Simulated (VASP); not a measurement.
# VN (Fm-3m) in VASP: a series of runs

VN is run at these levels: LDA; tasks: single point.

All numbers are computed with VASP 6.6.1; they aren't measurements. Logs are shortened: lines on timing, memory, paths and dates and some standing lists are left out, and cuts for length are marked.

### 1 The cell of the first run

It takes space group Fm-3m (No. 225, cubic). Conventional cell: a = 4.043 Å, b = 4.043 Å, c = 4.043 Å, α = 90.00°, β = 90.00°, γ = 90.00°. V (site symmetry m-3m) has 6 N at 2.02 Å within 2.7 Å. Within 2.7 Å of N (site symmetry m-3m) lie 6 V at 2.02 Å.

### 2 Single point, LDA

Contents of INCAR:

```
  ALGO = Normal
  EDIFF = 1E-6
  ENCUT = 1330
  GGA = CA
  GGA_COMPAT = False
  ISIF = 2
  ISMEAR = 0
  LASPH = True
  LCHARG = False
  LREAL = False
  LWAVE = False
  NBANDS = 16
  NELM = 120
  PREC = Accurate
  SIGMA = 0.1
```

Contents of KPOINTS:

```
k-points
0
Gamma
  8 8 8
```

Contents of POSCAR:

```
VN
1.0
    0.0000000000      2.0214115156      2.0214115156
    2.0214115156      0.0000000000      2.0214115156
    2.0214115156      2.0214115156      0.0000000000
V N
1 1
Direct
    0.0000000000      0.0000000000      0.0000000000
    0.5000000000      0.5000000000      0.5000000000
```

Potentials or basis: VASP PAW LDA potentials, release 64 (V_sv, N_h).

The run is started by

```
> cat potpaw_LDA.64/V_sv/POTCAR potpaw_LDA.64/N_h/POTCAR > POTCAR
> mpirun -np 1 vasp_std > vasp.out
```

OUTCAR:

```text
EDIFF = 1E-6
   ENCUT = 1330
   GGA = CA
   ISIF = 2
   ISMEAR = 0
   LASPH = True
   LREAL = False
   NELM = 120
   PREC = Accurate

 ion  position               nearest neighbor table
   1  0.000  0.000  0.000-   2 2.02   2 2.02   2 2.02   2 2.02   2 2.02   2 2.02
   2  0.500  0.500  0.500-   1 2.02   1 2.02   1 2.02   1 2.02   1 2.02   1 2.02

  LATTYP: Found a face centered cubic cell.
 ALAT       =     4.0428230312

  Lattice vectors:

 A1 = (   0.0000000000,   2.0214115156,   2.0214115156)
 A2 = (   2.0214115156,   0.0000000000,   2.0214115156)
 A3 = (   2.0214115156,   2.0214115156,   0.0000000000)

Analysis of symmetry for initial positions (statically):
=====================================================================
 Subroutine PRICEL returns:
 Original cell was already a primitive cell.

 Routine SETGRP: Setting up the symmetry group for a
 face centered cubic supercell.

 Subroutine GETGRP returns: Found 48 space group operations
 (whereof 48 operations were pure point group operations)
 out of a pool of 48 trial point group operations.

The static configuration has the point symmetry O_h .

Analysis of symmetry for dynamics (positions and initial velocities):
=====================================================================
 Subroutine PRICEL returns:
 Original cell was already a primitive cell.

 Routine SETGRP: Setting up the symmetry group for a
 face centered cubic supercell.

 Subroutine GETGRP returns: Found 48 space group operations
 (whereof 48 operations were pure point group operations)
 out of a pool of 48 trial point group operations.

The dynamic configuration has the point symmetry O_h .

 Subroutine INISYM returns: Found 48 space group operations
 (whereof 48 operations are pure point group operations),
 and found     1 'primitive' translations

----------------------------------------------------------------------------------------

                                     Primitive cell

  volume of cell :      16.5194

  direct lattice vectors                    reciprocal lattice vectors
     0.000000000  2.021411516  2.021411516    -0.247351910  0.247351910  0.247351910
     2.021411516  0.000000000  2.021411516     0.247351910 -0.247351910  0.247351910
     2.021411516  2.021411516  0.000000000     0.247351910  0.247351910 -0.247351910

  length of vectors
     2.858707580  2.858707580  2.858707580     0.428426076  0.428426076  0.428426076

  position of ions in fractional coordinates (direct lattice)
     0.000000000  0.000000000  0.000000000
     0.500000000  0.500000000  0.500000000

  ion indices of the primitive-cell ions
   primitive index   ion index
                 1           1
                 2           2

----------------------------------------------------------------------------------------

 KPOINTS: k-points

Automatic generation of k-mesh.
 Grid dimensions read from file:
 generate k-points for:    8    8    8

 Generating k-lattice:

  Cartesian coordinates                     Fractional coordinates (reciprocal lattice)
    -0.030918989  0.030918989  0.030918989     0.125000000  0.000000000  0.000000000
     0.030918989 -0.030918989  0.030918989     0.000000000  0.125000000  0.000000000
     0.030918989  0.030918989 -0.030918989     0.000000000  0.000000000  0.125000000

  Length of vectors
     0.053553260  0.053553260  0.053553260

  Shift w.r.t. Gamma in fractional coordinates (k-lattice)
     0.000000000  0.000000000  0.000000000

 Subroutine IBZKPT returns following result:
 ===========================================

 Found     29 irreducible k-points:

 Following reciprocal coordinates:
            Coordinates               Weight
  0.000000  0.000000  0.000000      1.000000
  0.125000  0.000000  0.000000      8.000000
  0.250000  0.000000  0.000000      8.000000
  0.375000  0.000000  0.000000      8.000000
  0.500000  0.000000  0.000000      4.000000
  0.125000  0.125000  0.000000      6.000000
[... 16 lines left out ...]
  0.500000  0.250000  0.125000     48.000000
 -0.375000  0.250000  0.125000     24.000000
 [... further k-points ...]
   k-points           NKPTS =     29   k-points in BZ     NKDIM =     29   number of bands    NBANDS=     16
   number of dos      NEDOS =    301   number of ions     NIONS =      2
   total plane-waves  NPLWV =  46656
   dimension x,y,z NGX =    36 NGY =   36 NGZ =   36
   dimension x,y,z NGXF=    72 NGYF=   72 NGZF=   72
   ions per type =               1   1
   NGX,Y,Z   is equivalent  to a cutoff of  20.94, 20.94, 20.94 a.u.
   NGXF,Y,Z  is equivalent  to a cutoff of  41.87, 41.87, 41.87 a.u.
 SYSTEM =  unknown system
   PREC   = accura    normal or accurate (medium, high low for compatibility)
   ISTART =      0    job   : 0-new  1-cont  2-samecut
   ICHARG =      2    charge: 1-file 2-atom 10-const
   ISPIN  =      1    spin polarized calculation?
   LNONCOLLINEAR =      F non collinear calculations
   LSORBIT =      F    spin-orbit coupling
   LASPH  =      T    aspherical Exc in radial PAW
   ENCUT  = 1330.0 eV  97.75 Ry    9.89 a.u.   8.50  8.50  8.50*2*pi/ulx,y,z
   NELM   =    120;   NELMIN=  2; NELMDL= -5     # of ELM steps
   EDIFF  = 0.1E-05   stopping-criterion for ELM
   LREAL  =      F    real-space projection
   EDIFFG = 0.1E-04   stopping-criterion for IOM
   NSW    =      0    number of steps for IOM
   IBRION =     -1    ionic relax: 0-MD 1-quasi-New 2-CG
   NFREE  =      0    steps in history (QN), initial steepest desc. (CG)
   ISIF   =      2    stress and relaxation
   ISYM   =      2    0-nonsym 1-usesym 2-fastsym
   POTIM  = 0.5000    time-step for ionic-motion
   TEBEG  =    0.0;   TEEND  =   0.0 temperature during run
   PSTRESS=    0.0 pullay stress
   NELECT =      18.0000    total number of electrons
   NUPDOWN=      -1.0000    fix difference up-down
   EMIN   =  10.00;   EMAX   =-10.00  energy-range for DOS
   EFERMI =   0.00;   METHOD = LEGACY
   ISMEAR =     0;   SIGMA  =   0.10  broadening in eV -4-tet -1-fermi 0-gaus
   EFERMI_NEDOS =   21; number of points for ismear=-14 and -15
   IALGO  =     38    algorithm
   IMIX   =      4    mixing-type and parameters
     AMIX     =   0.40;   BMIX     =  1.00
     AMIX_MAG =   1.60;   BMIX_MAG =  1.00
  volume/ion in A,a.u.               =       8.26        55.74
  Fermi-wavevector in a.u.,A,eV,Ry     =   1.684616  3.183463 38.612398  2.837931
  Thomas-Fermi vector in A             =   2.767607
   LORBIT       =      0    0 simple, 1 ext, 2 COOP (PROOUT), +10 PAW based schemes
   GGA     = CA    functional components
   LHFCALC =     F    Hartree Fock is set to
   AEXX    =    0.0000 exact exchange contribution
   IVDW    =     0    specifies the selected vdW correction
   LEPSILON=     F    determine dielectric tensor
   LRPA    =     F    only Hartree local field effects (RPA)
 non-spin polarized calculation
 Gauss-broadening in eV      SIGMA  =   0.10
  energy-cutoff  :     1330.00
  volume of cell :       16.52
 maximum number of plane-waves:      1840
 NGX is ok and might be reduce to    36
   NGX = 17   NGY = 17   NGZ = 17

 number of electron      18.0000000 magnetization

 Free energy of the ion-electron system (eV)
  ---------------------------------------------------
  ext. energy  EPLUGINS =         0.00000000
  ---------------------------------------------------
  free energy    TOTEN  =       -21.52828166 eV

  energy without entropy =      -21.51611780  energy(sigma->0) =      -21.52219973

 E-fermi :  13.1102     XC(G=0): -14.3185

 val. band max:       13.0812416501   @ k =   0.2500   0.0000   0.0000
 cond. band min:      13.1284206204   @ k =  -0.3750   0.2500   0.0000
 fundamental gap:      0.0471789703
 Fermi energy:        13.1102387868

 k-point     1 :       0.0000    0.0000    0.0000
  band No.  band energies     occupation
      1     -51.5996      2.00000
      2     -25.6150      2.00000
      3     -25.6150      2.00000
      4     -25.6150      2.00000
      5      -5.1209      2.00000
      6      10.7396      2.00000
[... 8 lines left out ...]
     15      27.1974      0.00000
     16      33.6855      0.00000

 k-point     2 :       0.1250    0.0000    0.0000
  band No.  band energies     occupation
      1     -51.5849      2.00000
      2     -25.7113      2.00000
      3     -25.6235      2.00000
      4     -25.6235      2.00000
      5      -4.7719      2.00000
      6       9.0326      2.00000
[... 8 lines left out ...]
     15      27.1476      0.00000
     16      33.2183      0.00000

 k-point     3 :       0.2500    0.0000    0.0000
  band No.  band energies     occupation
      1     -51.5492      2.00000
      2     -25.9384      2.00000
      3     -25.6438      2.00000
      4     -25.6438      2.00000
      5      -3.8394      2.00000
      6       6.6829      2.00000
[... 8 lines left out ...]
     15      26.6062      0.00000
     16      31.4013      0.00000

 k-point     4 :       0.3750    0.0000    0.0000
  band No.  band energies     occupation
      1     -51.5132      2.00000
      2     -26.1586      2.00000
      3     -25.6640      2.00000
      4     -25.6640      2.00000
      5      -2.6780      2.00000
      6       4.6306      2.00000
[... 8 lines left out ...]
     15      27.2325      0.00000
     16      29.2100      0.00000
[... 324 lines left out ...]
 k-point    22 :       0.3750    0.2500    0.1250
  band No.  band energies     occupation
      1     -51.5225      2.00000
      2     -25.9811      2.00000
      3     -25.7587      2.00000
      4     -25.6769      2.00000
      5      -3.3833      2.00000
      6       5.7334      2.00000
[... 8 lines left out ...]
     15      26.4599      0.00000
     16      28.9327      0.00000

 k-point    23 :       0.5000    0.2500    0.1250
  band No.  band energies     occupation
      1     -51.4937      2.00000
      2     -26.0973      2.00000
      3     -25.8173      2.00000
      4     -25.7075      2.00000
      5      -2.6980      2.00000
      6       5.0552      2.00000
[... 8 lines left out ...]
     15      26.2621      0.00000
     16      27.7857      0.00000

 k-point    24 :      -0.3750    0.2500    0.1250
  band No.  band energies     occupation
      1     -51.4817      2.00000
      2     -26.1477      2.00000
      3     -25.8324      2.00000
      4     -25.7262      2.00000
      5      -2.3876      2.00000
      6       4.7625      2.00000
[... 8 lines left out ...]
     15      26.5846      0.00000
     16      27.5961      0.00000

 [... further k-points ...]
[... 5 lines left out ...]
  --------------------------------------------------------------------------------------
  -------------------------------------------------------------------------------------
  Total        0.1153587      0.1153587      0.1153587     -0.0000000     -0.0000000      0.0000000
  in kB       11.1883650     11.1883650     11.1883650     -0.0000000     -0.0000000      0.0000000
  external PRESSURE =      11.1883650 kB  Pullay stress =       0.0000000 kB

 VOLUME and BASIS-vectors are now :
 -----------------------------------------------------------------------------
  energy-cutoff  :     1330.00
  volume of cell :       16.52
      direct lattice vectors                 reciprocal lattice vectors
     0.000000000  2.021411516  2.021411516    -0.247351910  0.247351910  0.247351910
     2.021411516  0.000000000  2.021411516     0.247351910 -0.247351910  0.247351910
     2.021411516  2.021411516  0.000000000     0.247351910  0.247351910 -0.247351910

 POSITION                                       TOTAL-FORCE (eV/Angst)
 -----------------------------------------------------------------------------------
      0.00000      0.00000      0.00000         0.000000      0.000000      0.000000
      2.02141      2.02141      2.02141        -0.000000      0.000000     -0.000000
 -----------------------------------------------------------------------------------
    total drift:                                0.000000      0.000000      0.000000

  FREE ENERGIE OF THE ION-ELECTRON SYSTEM (eV)
  ---------------------------------------------------
  free  energy   TOTEN  =       -21.5282816585 eV

  energy  without entropy=      -21.5161178033  energy(sigma->0) =      -21.52219973
```

It took 26 s on 1 thread of AMD EPYC 7R43 (Zen 3), shared host; peak memory 0.16 GiB.

What came out:

* Free energy: -21.5283 eV
* Pressure: 1.1 GPa
* Band gap on the k mesh: zero (bands 9 and 10 overlap by 2.36 eV)

Levels at points of the mesh, in eV from the Fermi level:
| k point | band 5 | band 6 | band 7 | band 8 | band 9 | band 10 | band 11 | band 12 | band 13 | band 14 |
| --- | --- | --- | --- | --- | --- | --- | --- | --- | --- | --- |
| (0.00, 0.00, 0.00) | -18.23 | -2.37 | -2.37 | -2.37 | -1.75 | -1.75 | -1.75 | -0.61 | -0.61 | 6.76 |
| (0.50, 0.00, 0.00) | -15.16 | -9.40 | -6.54 | -6.54 | 0.61 | 0.61 | 1.57 | 5.34 | 5.34 | 6.46 |
| (0.50, 0.50, 0.00) | -16.37 | -6.90 | -4.25 | -3.82 | -3.82 | 0.47 | 1.30 | 1.30 | 3.04 | 11.03 |

Caveat: the run has no spin polarisation. With open d or f shells a metallic result of LDA can be an artefact of self-interaction; +U or a hybrid may open a gap.

### 3 Single point, LDA

Contents of INCAR:

```
SYSTEM = VN
PREC = Accurate
ENCUT = 1330
EDIFF = 1E-6
ISMEAR = 0
SIGMA = 0.1
LREAL = .FALSE.
LASPH = .TRUE.
NELM = 120
ALGO = Normal
ISIF = 2
LWAVE = .FALSE.
LCHARG = .TRUE.
GGA = CA
LELF = .TRUE.
LVHAR = .TRUE.
NBANDS = 16
GGA_COMPAT = .FALSE.
```

Contents of KPOINTS:

```
regular mesh
0
G
  18 18 18
  0 0 0
```

Contents of POSCAR:

```
VN
1.0
    0.0000000000      2.0212573412      2.0212573412
    2.0212573412      0.0000000000      2.0212573412
    2.0212573412      2.0212573412      0.0000000000
V N
1 1
Direct
    0.0000000000      0.0000000000      0.0000000000
    0.5000000000      0.5000000000      0.5000000000
```

Potentials or basis: VASP PAW LDA potentials, release 64 (V_sv, N_h).

The run is started by

```
> cat potpaw_LDA.64/V_sv/POTCAR potpaw_LDA.64/N_h/POTCAR > POTCAR
> mpirun -np 1 vasp_std > vasp.out
```

OUTCAR:

```text
SYSTEM = VN
   PREC = Accurate
   ENCUT = 1330
   EDIFF = 1E-6
   ISMEAR = 0
   LREAL = .FALSE.
   LASPH = .TRUE.
   NELM = 120
   ISIF = 2
   GGA = CA

 ion  position               nearest neighbor table
   1  0.000  0.000  0.000-   2 2.02   2 2.02   2 2.02   2 2.02   2 2.02   2 2.02
   2  0.500  0.500  0.500-   1 2.02   1 2.02   1 2.02   1 2.02   1 2.02   1 2.02

  LATTYP: Found a face centered cubic cell.
 ALAT       =     4.0425146824

  Lattice vectors:

 A1 = (   0.0000000000,   2.0212573412,   2.0212573412)
 A2 = (   2.0212573412,   0.0000000000,   2.0212573412)
 A3 = (   2.0212573412,   2.0212573412,   0.0000000000)
[... 626 lines left out ...]
      5      -3.8867      2.00000
      6       6.7616      2.00000
[... 8 lines left out ...]
     15      26.6159      0.00000
     16      30.9380      0.00000

 [... further k-points ...]
[... 5 lines left out ...]
  --------------------------------------------------------------------------------------
  -------------------------------------------------------------------------------------
  Total        0.1152747      0.1152747      0.1152747      0.0000000      0.0000000      0.0000000
  in kB       11.1827808     11.1827808     11.1827808      0.0000000      0.0000000      0.0000000
  external PRESSURE =      11.1827808 kB  Pullay stress =       0.0000000 kB

 VOLUME and BASIS-vectors are now :
 -----------------------------------------------------------------------------
  energy-cutoff  :     1330.00
  volume of cell :       16.52
      direct lattice vectors                 reciprocal lattice vectors
     0.000000000  2.021257341  2.021257341    -0.247370777  0.247370777  0.247370777
     2.021257341  0.000000000  2.021257341     0.247370777 -0.247370777  0.247370777
     2.021257341  2.021257341  0.000000000     0.247370777  0.247370777 -0.247370777

 POSITION                                       TOTAL-FORCE (eV/Angst)
 -----------------------------------------------------------------------------------
      0.00000      0.00000      0.00000         0.000000      0.000000     -0.000000
      2.02126      2.02126      2.02126         0.000000      0.000000      0.000000
 -----------------------------------------------------------------------------------
    total drift:                                0.000000      0.000000      0.000000

  FREE ENERGIE OF THE ION-ELECTRON SYSTEM (eV)
  ---------------------------------------------------
  free  energy   TOTEN  =       -21.5307289855 eV

  energy  without entropy=      -21.5242565047  energy(sigma->0) =      -21.52749275
```

stdout:

```text
POSCAR found type information on POSCAR V N
 POSCAR found :  2 types and       2 ions
 scaLAPACK will be used
 LDA part: xc-table for (Slater(with rela. corr.)+CA(PZ))
 , standard interpolation
 POSCAR, INCAR and KPOINTS ok, starting setup
 FFT: planning ... GRIDC
 FFT: planning ... GRID_SOFT
 FFT: planning ... GRID
 WAVECAR not read
 entering main loop
```

Run time: 2.4 min. Hardware: 1 thread of Intel Xeon Platinum 8259CL at 2.50GHz (Skylake/Cascade Lake), shared host; peak memory 0.33 GiB.

Results:

| Property | Result |
| --- | --- |
| Free energy | -21.5307 eV |
| Pressure | 1.1 GPa |
| Band gap on the k mesh | zero (bands 9 and 10 overlap by 2.35 eV) |

Caveat: the run has no spin polarisation.

The gap in the log of VASP goes by the Fermi energy; the results here count the filled bands.